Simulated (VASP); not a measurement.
Runs of VASP 6.6.1 on Ca. The structure is that of space group Im-3m (No. 229), or close to it. The cells are those of the table. 

```csv
task,level,cell,k mesh,cutoff (eV),smearing,dipole correction,tolerance level,purpose,K density,gap on the mesh (eV),pressure (GPa)
single point,r2SCAN+D3(BJ),"a = 3.769, b = 3.949, c = 3.775 Å, angles 110.5, 108.1, 110.8°, 1 atom",7 × 7 × 7,520,gaussian 0.05 eV,no,-,-,-,none,(a)
relaxation of cell and atoms,r2SCAN,"relaxed to 20 GPa from a = 3.814 Å, angles 109.4, 109.4, 109.7°, 1 atom",9 × 9 × 9,600,fermi-dirac 0.05 eV,no,-,-,-,none,20.0
relaxation of cell and atoms,r2SCAN,"relaxed to 5 GPa from a = 3.814 Å, angles 109.4, 109.4, 109.7°, 1 atom",9 × 9 × 9,600,fermi-dirac 0.05 eV,no,-,-,-,none,5.0
relaxation of cell and atoms,r2SCAN,"relaxed to 30 GPa from a = 3.814 Å, angles 109.4, 109.4, 109.7°, 1 atom",9 × 9 × 9,600,fermi-dirac 0.05 eV,no,-,-,-,none,30.0
single point,AM05,"a = 3.814 Å, angles 109.4, 109.4, 109.7°, 1 atom",26 × 26 × 26,520,tetrahedron 0.1 eV,-,tight,density of states,10 × 10 × 10,none,-
single point,PBE+D3(BJ),"a = 3.900, b = 3.822, c = 3.777 Å, angles 108.5, 110.7, 110.3°, 1 atom",7 × 7 × 7,520,methfessel-paxton 0.025 eV,no,-,-,-,none,-1.0
relaxation of cell and atoms,r2SCAN,"relaxed to 10 GPa from a = 3.814 Å, angles 109.4, 109.4, 109.7°, 1 atom",9 × 9 × 9,600,fermi-dirac 0.05 eV,no,-,-,-,none,10.0
```

Alike in all rows: potentials or basis VASP PAW PBE potentials, release 64 (Ca_sv); no spin polarisation.

Question: Estimate the missing entries.

Answer: (a) -0.1.

Caveats: the PAW data sets were made with another functional, which shifts forces and pressure a little (at least some runs); the cell is relaxed towards a set pressure, so the run minimises the enthalpy, not the energy (at least some runs); three body term missing (at least some runs); tetrahedron occupations give inexact forces and stress in metals (at least some runs).

A gap of «none» marks levels without a gap at the run's occupations.

Timing: 7 timed runs behind this took 54 s to 9.9 min of wall time each (median 3.8 min), on one MPI rank of various AMD EPYC and Intel Xeon processors. For example: PBE+D3(BJ) single point, 54 s; r2SCAN+D3(BJ) single point, 3.1 min; r2SCAN cell relaxation (4 runs), 2.4 to 9.9 min each. Launch command: `mpirun -np 1 vasp_std > vasp.out`. The times give a sense of scale, and aren't a controlled comparison. The hosts were shared with other jobs.
